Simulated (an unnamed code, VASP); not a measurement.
Ga2BSb3: VASP beside the unnamed code

```
CELL_PARAMETERS angstrom
4.11255 0.00000 0.00000
0.00000 4.11255 0.00000
0.00000 0.00000 8.43266
ATOMIC_POSITIONS crystal
Ga 0.50000 0.50000 0.80508
Ga 0.50000 0.50000 0.19492
B 0.00000 0.00000 0.50000
Sb 0.00000 0.00000 0.00000
Sb 0.00000 0.00000 0.27540
Sb 0.00000 0.00000 0.72460
```

Alike in both runs: task relaxation of cell and atoms; functional PBE; k mesh 4 × 4 × 2; occupations gaussian, width 0.1 eV; no spin polarisation.

|  | VASP | unnamed code |
| --- | --- | --- |
| version | VASP 6.6.1 | unnamed code |
| potentials or method | VASP PAW PBE potentials, release 64 (Ga_d, B, Sb) | scalar-relativistic, plane waves, PAW |
| plane-wave cutoff (eV) | 600 | 420 |
| valence electrons in the cell | 44 | 74 |

```csv
,VASP,unnamed code,unnamed code less VASP
"gap on the k mesh at the Fermi level, each at its own relaxed structure (eV)",none,none,-
relaxed volume (Å³/atom),24.78,24.82,+0.043
relaxed length of the cell vector where the two differ most in proportion (Å),12.749,12.908,+0.1589
```

A gap of «none» marks a metal or a gap that the smearing closes. VASP's potentials hold 44 valence electrons a cell and the unnamed code's 74, so a difference there can come from the potentials and not from the codes.

The k mesh is coarse, so the values compare programs but aren't converged. Spin-orbit coupling is off throughout. Noted on VASP's run: too few bands were computed for a metal, which touches its energy and stress.

Run times:

|  | VASP | unnamed code |
| --- | --- | --- |
| wall time | not given | 280 s |
| run on | 1 core | 1 thread |
| processor | AMD EPYC 9R45 (Zen 5) | Intel Xeon at 2.7 GHz |
| launch command | `mpirun -np 1 vasp_std > vasp.out` | `dft run input.yaml --threads 1 --pin off --max-ram 2560MiB --backend cpu --events-out ev --progress --plain --runs-dir out` |

Each run was timed once on a host shared with other jobs, which can slow it. The unnamed code's time covers its whole relaxation, of 27 steps. The unnamed code was a development build.
